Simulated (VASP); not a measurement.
# Hf (Fm-3m) in VASP: further runs

Aim: see how the results for Hf move with the level of theory and the settings. Levels: PBE, LDA, PBEsol. Tasks: vibrations by perturbation theory, elastic constants.

Program: VASP 6.6.1. These are calculated values, not measurements. Logs are shortened: lines on timing, memory, paths and dates and some standing lists are left out, and cuts for length are marked.

## (1) The cell of the first run

The structure is cubic, space group Fm-3m (No. 225). Conventional cell: a = 4.440 Å, b = 4.440 Å, c = 4.440 Å, α = 90.00°, β = 90.00°, γ = 90.00°. Within 4.1 Å of Hf (site symmetry m-3m) lie 12 Hf at 3.14 Å.

This isn't the form of Hf at room conditions, which is hcp.

## (2) Vibrations by perturbation theory, PBE

File INCAR:

```
SYSTEM = Hf
PREC = Accurate
ENCUT = 520
EDIFF = 1E-8
ISMEAR = -1
SIGMA = 0.05
LREAL = .FALSE.
LASPH = .TRUE.
NELM = 80
ALGO = Normal
ISIF = 2
LWAVE = .FALSE.
LCHARG = .TRUE.
GGA = PE
IBRION = 8
NSW = 1
```

File KPOINTS:

```
Automatic mesh
0
G
  7 7 7
  0 0 0
```

File POSCAR:

```
Hf
1.0
    0.0000000000      2.2200000000      2.2200000000
    2.2200000000      0.0000000000      2.2200000000
    2.2200000000      2.2200000000      0.0000000000
Hf
1
Direct
    0.0000000000      0.0000000000      0.0000000000
```

Potentials or basis: VASP PAW PBE potentials, release 64 (Hf_pv).

Launch:

```
$ cat potpaw_PBE.64/Hf_pv/POTCAR > POTCAR
$ mpirun -np 1 vasp_std > vasp.out
```

OUTCAR:

```text
SYSTEM = Hf
   PREC = Accurate
   ENCUT = 520
   EDIFF = 1E-8
   ISMEAR = -1
   LREAL = .FALSE.
   LASPH = .TRUE.
   NELM = 80
   ISIF = 2
   GGA = PE
   IBRION = 8
   NSW = 1

 ion  position               nearest neighbor table
   1  0.000  0.000  0.000-

  LATTYP: Found a face centered cubic cell.
 ALAT       =     4.4400000000

  Lattice vectors:

 A1 = (   0.0000000000,   2.2200000000,   2.2200000000)
 A2 = (   2.2200000000,   0.0000000000,   2.2200000000)
 A3 = (   2.2200000000,   2.2200000000,   0.0000000000)

Analysis of symmetry for initial positions (statically):
=====================================================================
 Subroutine PRICEL returns:
 Original cell was already a primitive cell.

 Routine SETGRP: Setting up the symmetry group for a
 face centered cubic supercell.

 Subroutine GETGRP returns: Found 48 space group operations
 (whereof 48 operations were pure point group operations)
 out of a pool of 48 trial point group operations.

The static configuration has the point symmetry O_h .

Analysis of symmetry for dynamics (positions and initial velocities):
=====================================================================
 Subroutine PRICEL returns:
 Original cell was already a primitive cell.

 Routine SETGRP: Setting up the symmetry group for a
 face centered cubic supercell.

 Subroutine GETGRP returns: Found 48 space group operations
 (whereof 48 operations were pure point group operations)
 out of a pool of 48 trial point group operations.

The dynamic configuration has the point symmetry O_h .

 Subroutine INISYM returns: Found 48 space group operations
 (whereof 48 operations are pure point group operations),
 and found     1 'primitive' translations

----------------------------------------------------------------------------------------

                                     Primitive cell

  volume of cell :      21.8821

  direct lattice vectors                    reciprocal lattice vectors
     0.000000000  2.220000000  2.220000000    -0.225225225  0.225225225  0.225225225
     2.220000000  0.000000000  2.220000000     0.225225225 -0.225225225  0.225225225
     2.220000000  2.220000000  0.000000000     0.225225225  0.225225225 -0.225225225

  length of vectors
     3.139554108  3.139554108  3.139554108     0.390101533  0.390101533  0.390101533

  position of ions in fractional coordinates (direct lattice)
     0.000000000  0.000000000  0.000000000

  ion indices of the primitive-cell ions
   primitive index   ion index
                 1           1

----------------------------------------------------------------------------------------

 KPOINTS: Automatic mesh

Automatic generation of k-mesh.
 Grid dimensions read from file:
 generate k-points for:    7    7    7

 Generating k-lattice:

  Cartesian coordinates                     Fractional coordinates (reciprocal lattice)
    -0.032175032  0.032175032  0.032175032     0.142857143  0.000000000  0.000000000
     0.032175032 -0.032175032  0.032175032     0.000000000  0.142857143  0.000000000
     0.032175032  0.032175032 -0.032175032     0.000000000  0.000000000  0.142857143

  Length of vectors
     0.055728790  0.055728790  0.055728790

  Shift w.r.t. Gamma in fractional coordinates (k-lattice)
     0.000000000  0.000000000  0.000000000

 Subroutine IBZKPT returns following result:
 ===========================================

 Found     20 irreducible k-points:
[... 53 lines left out ...]
   NUPDOWN=      -1.0000    fix difference up-down
   EMIN   =  10.00;   EMAX   =-10.00  energy-range for DOS
   EFERMI =   0.00;   METHOD = LEGACY
   ISMEAR =    -1;   SIGMA  =   0.05  broadening in eV -4-tet -1-fermi 0-gaus
   EFERMI_NEDOS =   21; number of points for ismear=-14 and -15
   IALGO  =     38    algorithm
   IMIX   =      4    mixing-type and parameters
     AMIX     =   0.40;   BMIX     =  1.00
     AMIX_MAG =   1.60;   BMIX_MAG =  1.00
  volume/ion in A,a.u.               =      21.88       147.67
  Fermi-wavevector in a.u.,A,eV,Ry     =   1.260991  2.382927 21.634588  1.590097
  Thomas-Fermi vector in A             =   2.394472
   LORBIT       =      0    0 simple, 1 ext, 2 COOP (PROOUT), +10 PAW based schemes
   GGA     = PE    functional components
   LHFCALC =     F    Hartree Fock is set to
   AEXX    =    0.0000 exact exchange contribution
   IVDW    =     0    specifies the selected vdW correction
   LEPSILON=     F    determine dielectric tensor
   LRPA    =     F    only Hartree local field effects (RPA)
 non-spin polarized calculation
  energy-cutoff  :      520.00
  volume of cell :       21.88
 maximum number of plane-waves:       609
   NGX = 11   NGY = 11   NGZ = 11

--------------------------------------- Ionic step        1  -------------------------------------------

 number of electron      10.0000000 magnetization

 Free energy of the ion-electron system (eV)
  ---------------------------------------------------
  ext. energy  EPLUGINS =         0.00000000
  ---------------------------------------------------
  free energy    TOTEN  =        -9.84542785 eV

  energy without entropy =       -9.82889161  energy(sigma->0) =       -9.83715973

 E-fermi :   4.8758     XC(G=0): -11.3882

 val. band max:        4.8746032494   @ k =  -0.4286   0.2857   0.1429
 cond. band min:       4.8947310265   @ k =   0.2857   0.0000   0.0000
 fundamental gap:      0.0201277771
 Fermi energy:         4.8758278802

 k-point     1 :       0.0000    0.0000    0.0000
  band No.  band energies     occupation
      1     -25.0464      2.00000
      2     -25.0464      2.00000
      3     -25.0464      2.00000
      4      -2.3910      2.00000
      5       6.3024      0.00000
      6       6.3024      0.00000
      7       6.3024      0.00000
      8       9.1746      0.00000
      9       9.1746      0.00000
[... 217 lines left out ...]
 k-point    20 :      -0.2857    0.4286    0.1429
  band No.  band energies     occupation
      1     -25.6528      2.00000
      2     -25.6006      2.00000
      3     -25.3275      2.00000
      4       3.0991      2.00000
      5       3.8306      2.00000
      6       4.9658      0.28371
      7       7.8433      0.00000
      8      11.2869      0.00000
      9      12.6795      0.00000

------------------------ aborting loop because EDIFF is reached ----------------------------------------

  FORCE on cell =-STRESS in cart. coord.  units (eV):
  Direction    XX          YY          ZZ          XY          YZ          ZX
  --------------------------------------------------------------------------------------
  -------------------------------------------------------------------------------------
  Total        0.4185909      0.4185909      0.4185909      0.0000000      0.0000000     -0.0000000
  in kB       30.6486561     30.6486561     30.6486561      0.0000000      0.0000000     -0.0000000
  external PRESSURE =      30.6486561 kB  Pullay stress =       0.0000000 kB

 VOLUME and BASIS-vectors are now :
 -----------------------------------------------------------------------------
  energy-cutoff  :      520.00
  volume of cell :       21.88
      direct lattice vectors                 reciprocal lattice vectors
     0.000000000  2.220000000  2.220000000    -0.225225225  0.225225225  0.225225225
     2.220000000  0.000000000  2.220000000     0.225225225 -0.225225225  0.225225225
     2.220000000  2.220000000  0.000000000     0.225225225  0.225225225 -0.225225225

 POSITION                                       TOTAL-FORCE (eV/Angst)
 -----------------------------------------------------------------------------------
      0.00000      0.00000      0.00000         0.000000     -0.000000     -0.000000
 -----------------------------------------------------------------------------------
    total drift:                                0.000000      0.000000     -0.000000

  FREE ENERGIE OF THE ION-ELECTRON SYSTEM (eV)
  ---------------------------------------------------
  free  energy   TOTEN  =        -9.8454278474 eV

  energy  without entropy=       -9.8288916070  energy(sigma->0) =       -9.83715973

[... ionic steps 2 to 3 ...]

--------------------------------------- Ionic step        4  -------------------------------------------

 Free energy of the ion-electron system (eV)
  ---------------------------------------------------
  ---------------------------------------------------
  free energy    TOTEN  =        -0.20375873 eV

  energy without entropy =       -0.20375873

------------------------ aborting loop because EDIFF is reached ----------------------------------------

 INTERNAL STRAIN TENSOR  FOR ION    1  DIRECTION 1   (eV/Angst):
 -----------------------------------------------------------------------------
     0.01636 -0.00000  0.00000
    -0.00000  0.00852  0.00000
     0.00000  0.00000  0.00852

 INTERNAL STRAIN TENSOR FOR ION    1 for displacements in x,y,z  (eV/Angst):
          X           Y           Z          XY          YZ          ZX
  --------------------------------------------------------------------------------
  x     0.00000     0.00000     0.00000     0.00000     0.00000     0.00000
  y     0.00000     0.00000     0.00000     0.00000     0.00000     0.00000
  z     0.00000     0.00000     0.00000     0.00000     0.00000     0.00000

 SECOND DERIVATIVES (NOT SYMMETRIZED)
 ------------------------------------
               1X          1Y          1Z
  1X     0.007183    0.000000    0.000000
  1Y     0.000000    0.007183    0.000000
  1Z     0.000000    0.000000    0.007183

 Eigenvectors and eigenvalues of the dynamical matrix
 ----------------------------------------------------

   1 f/i=    0.099173 THz     0.623120 2PiTHz    3.308044 cm-1     0.410145 meV
             X         Y         Z           dx          dy          dz
      0.000000  0.000000  0.000000     1.000000    0.000000    0.000000

   2 f/i=    0.099173 THz     0.623120 2PiTHz    3.308044 cm-1     0.410145 meV
             X         Y         Z           dx          dy          dz
      0.000000  0.000000  0.000000     0.000000    1.000000    0.000000

   3 f/i=    0.099173 THz     0.623120 2PiTHz    3.308044 cm-1     0.410145 meV
             X         Y         Z           dx          dy          dz
      0.000000  0.000000  0.000000     0.000000    0.000000    1.000000

--------------------------------------------------------------------------------------------------------

 ELASTIC MODULI CONTR FROM IONIC RELAXATION (kBar)
 Direction    XX          YY          ZZ          XY          YZ          ZX
 --------------------------------------------------------------------------------
 XX           0.0000      0.0000      0.0000      0.0000      0.0000      0.0000
 YY           0.0000      0.0000      0.0000      0.0000      0.0000      0.0000
 ZZ           0.0000      0.0000      0.0000      0.0000      0.0000      0.0000
 XY           0.0000      0.0000      0.0000      0.0000      0.0000      0.0000
 YZ           0.0000      0.0000      0.0000      0.0000      0.0000      0.0000
 ZX           0.0000      0.0000      0.0000      0.0000      0.0000      0.0000
 --------------------------------------------------------------------------------
```

Wall time 32 s (1 thread of Intel Xeon 8259CL, shared host); peak memory 0.16 GiB.

Caveat: the cell stands under pressure or tension, which shifts response properties; spin-orbit coupling is left out, which moves the levels of the heavy elements.

## (3) Elastic constants, LDA

File INCAR:

```
SYSTEM = Hf
  PREC = Accurate
  ENCUT = 600
  EDIFF = 1E-8
  ISMEAR = -1
  SIGMA = 0.05
  LREAL = .False.
  LASPH = .True.
  NELM = 60
  ALGO = Normal
  ISIF = 3
  LWAVE = .False.
  LCHARG = .True.
  IBRION = 6
  NFREE = 2
  POTIM = 0.015
  NSW = 1
```

File KPOINTS:

```
Automatic mesh
0
Gamma
  7 7 7
  0 0 0
```

POSCAR is that of step 2.

Potentials or basis: VASP PAW LDA potentials, release 64 (Hf_pv).

Launch:

```
$ cat potpaw_LDA.64/Hf_pv/POTCAR > POTCAR
$ mpirun -np 1 vasp_std > vasp.out
```

Run time: 4.7 min. Hardware: 1 thread of Intel Xeon 8259CL, shared host; peak memory 0.19 GiB.

The run converged. Its results:

```yaml
Elastic_constants_C11_C12_C44: 111, 96, 60 GPa
Voigt_bulk_modulus: 101 GPa
```

Elastic tensor in Voigt notation (GPa, in the Cartesian axes of the cell as first typed):
```
111  96  96   0   0   0
 96 111  96   0   0   0
 96  96 111   0   0   0
  0   0   0  60   0   0
  0   0   0   0  60   0
  0   0   0   0   0  60
```

Clamped-ion elastic tensor (GPa):
```
111  96  96   0   0   0
 96 111  96   0   0   0
 96  96 111   0   0   0
  0   0   0  60   0   0
  0   0   0   0  60   0
  0   0   0   0   0  60
```

Pressure term: the cell is under a tension of 5.2 GPa (a pressure of −5.2 GPa), the mean of the first three numbers on the first "in kB" line of OUTCAR. That line isn't among those quoted here. With IBRION = 6, VASP's tables follow a convention in which the nine constants of the upper-left block (C11, C12, …, C33) lack the cell's pressure, while stability, moduli and sound speeds follow from the slopes of stress against strain, which include it. So 5.2 GPa was taken from those nine, and the others, such as C44, are unchanged. That makes C11 111 GPa in place of 116, and the Voigt bulk modulus 101 GPa in place of 106.

Caveat: the cell is under stress, which shifts elastic constants; spin-orbit coupling is left out, which moves the levels of the heavy elements.

## (4) Elastic constants, PBE

File INCAR:

```
PREC = Accurate
ENCUT = 600
EDIFF = 1E-8
ISMEAR = -1
SIGMA = 0.05
LREAL = F
LASPH = T
NELM = 60
ALGO = Normal
ISIF = 3
LWAVE = F
LCHARG = F
GGA = PE
IBRION = 6
NFREE = 2
POTIM = 0.015
NSW = 1
```

File KPOINTS:

```
regular mesh
0
Gamma
  7 7 7
```

POSCAR is that of step 3.

Potentials or basis: VASP PAW PBE potentials, release 64 (Hf_pv).

Launch:

```
$ cat potpaw_PBE.64/Hf_pv/POTCAR > POTCAR
$ mpirun -np 1 vasp_std > vasp.out
```

It took 5.3 min on 1 thread of Intel Xeon 8259CL, shared host; peak memory 0.2 GiB.

The run converged. Its results:

```yaml
Elastic_constants_C11_C12_C44: 121, 115, 75 GPa
Voigt_bulk_modulus: 117 GPa
```

Elastic tensor in Voigt notation (GPa, in the Cartesian axes of the cell as first typed):
```
121 115 115   0   0   0
115 121 115   0   0   0
115 115 121   0   0   0
  0   0   0  75   0   0
  0   0   0   0  75   0
  0   0   0   0   0  75
```

Clamped-ion elastic tensor (GPa):
```
121 115 115   0   0   0
115 121 115   0   0   0
115 115 121   0   0   0
  0   0   0  75   0   0
  0   0   0   0  75   0
  0   0   0   0   0  75
```

Pressure term: here the cell is under a pressure of 3.1 GPa, so 3.1 GPa was added to the nine constants of the upper-left block (C11, C12, …, C33). That makes C11 121 GPa in place of 118, and the Voigt bulk modulus 117 GPa in place of 114.

Caveat: the cell is under stress, which shifts elastic constants; spin-orbit coupling is left out, which moves the levels of the heavy elements.

## (5) Elastic constants, PBEsol

File INCAR:

```
  PREC = Accurate
  ENCUT = 600
  EDIFF = 1E-8
  ISMEAR = -1
  SIGMA = 0.05
  LREAL = False
  LASPH = True
  NELM = 80
  ALGO = Normal
  ISIF = 3
  LWAVE = False
  LCHARG = True
  GGA = PS
  NBANDS = 11
  IBRION = 6
  NFREE = 2
  POTIM = 0.015
  NSW = 1
```

KPOINTS is that of step 4.

POSCAR is that of step 4.

Potentials or basis: VASP PAW PBE potentials, release 64 (Hf_pv).

Launch:

```
$ cat potpaw_PBE.64/Hf_pv/POTCAR > POTCAR
$ mpirun -np 1 vasp_std > vasp.out
```

OUTCAR:

```text
PREC = Accurate
   ENCUT = 600
   EDIFF = 1E-8
   ISMEAR = -1
   LREAL = False
   LASPH = True
   NELM = 80
   ISIF = 3
   GGA = PS
   IBRION = 6
   NFREE = 2
   POTIM = 0.015
   NSW = 1

 ion  position               nearest neighbor table
   1  0.000  0.000  0.000-

  LATTYP: Found a face centered cubic cell.
[... 706 lines left out ...]
      0.000000  0.000000  0.000000     0.501036   -0.865426    0.000000

   2 f/i=    0.000000 THz     0.000000 2PiTHz    0.000000 cm-1     0.000000 meV
             X         Y         Z           dx          dy          dz
      0.000000  0.000000  0.000000    -0.865426   -0.501036    0.000000

   3 f/i=    0.000000 THz     0.000000 2PiTHz    0.000000 cm-1     0.000000 meV
             X         Y         Z           dx          dy          dz
      0.000000  0.000000  0.000000     0.000000    0.000000    1.000000

--------------------------------------------------------------------------------------------------------

 ELASTIC MODULI CONTR FROM IONIC RELAXATION (kBar)
 Direction    XX          YY          ZZ          XY          YZ          ZX
 --------------------------------------------------------------------------------
 XX           0.0000      0.0000      0.0000      0.0000      0.0000      0.0000
 YY           0.0000      0.0000      0.0000      0.0000      0.0000      0.0000
 ZZ           0.0000      0.0000      0.0000      0.0000      0.0000      0.0000
 XY           0.0000      0.0000      0.0000      0.0000      0.0000      0.0000
 YZ           0.0000      0.0000      0.0000      0.0000      0.0000      0.0000
 ZX           0.0000      0.0000      0.0000      0.0000      0.0000      0.0000
 --------------------------------------------------------------------------------

 TOTAL ELASTIC MODULI (kBar)
 Direction    XX          YY          ZZ          XY          YZ          ZX
 --------------------------------------------------------------------------------
 XX        1150.5165   1065.9604   1065.9604     -0.0000     -0.0000     -0.0000
 YY        1065.9604   1150.5165   1065.9604     -0.0000      0.0000      0.0000
 ZZ        1065.9604   1065.9604   1150.5165      0.0000     -0.0000     -0.0000
 XY          -0.0000     -0.0000      0.0000    704.9898     -0.0000      0.0000
 YZ          -0.0000      0.0000     -0.0000     -0.0000    704.9898     -0.0000
 ZX          -0.0000      0.0000     -0.0000      0.0000     -0.0000    704.9898
 --------------------------------------------------------------------------------
```

stdout:

```text
POSCAR found type information on POSCAR Hf
 POSCAR found :  1 types and       1 ions
 scaLAPACK will be used
 -----------------------------------------------------------------------------
|                                                                             |
|                                                                             |
|     You enforced a specific xc type in the INCAR file but a different       |
|     I HOPE YOU KNOW WHAT YOU ARE DOING!                                     |
|                                                                             |
 -----------------------------------------------------------------------------

 LDA part: xc-table for (Slater+PW92), standard interpolation
 POSCAR, INCAR and KPOINTS ok, starting setup
 FFT: planning ... GRIDC
 FFT: planning ... GRID_SOFT
 FFT: planning ... GRID
 WAVECAR not read
 entering main loop
 Found     1 degrees of freedom:
 Adding 6 more for cell shape distortion
 Finite differences POTIM= 0.01500 DOF=   7
 bond charge predicted
 Finite differences progress:
 bond charge predicted
 Finite differences progress:
 bond charge predicted
 Finite differences progress:
 bond charge predicted
 Finite differences progress:
 bond charge predicted
 Finite differences progress:
 bond charge predicted
 Finite differences progress:
 bond charge predicted
 Finite differences progress:
 bond charge predicted
 Finite differences progress:
 bond charge predicted
 Finite differences progress:
 bond charge predicted
 Finite differences progress:
 bond charge predicted
 Finite differences progress:
 bond charge predicted
 Finite differences progress:
 bond charge predicted
 Finite differences progress:
 bond charge predicted
 Finite differences progress:
```

Run time: 6 min. Hardware: 1 thread of Intel Xeon 8259CL, shared host; peak memory 0.21 GiB.

What came out:

```yaml
Elastic_constants_C11_C12_C44: 113, 105, 70 GPa
Voigt_bulk_modulus: 108 GPa
```

Elastic tensor in Voigt notation (GPa, in the Cartesian axes of the cell as first typed):
```
113 105 105   0   0   0
105 113 105   0   0   0
105 105 113   0   0   0
  0   0   0  70   0   0
  0   0   0   0  70   0
  0   0   0   0   0  70
```

Clamped-ion elastic tensor (GPa):
```
113 105 105   0   0   0
105 113 105   0   0   0
105 105 113   0   0   0
  0   0   0  70   0   0
  0   0   0   0  70   0
  0   0   0   0   0  70
```

Pressure term: here the cell is under a tension of 1.6 GPa (a pressure of −1.6 GPa), so 1.6 GPa was taken from the nine constants of the upper-left block (C11, C12, …, C33). That makes C11 113 GPa in place of 115, and the Voigt bulk modulus 108 GPa in place of 109. The table in the OUTCAR excerpt is as VASP printed it.

Caveat: the cell is under stress, which shifts elastic constants; the PAW data sets were made with another functional, which shifts forces and pressure a little; spin-orbit coupling is left out, which moves the levels of the heavy elements.
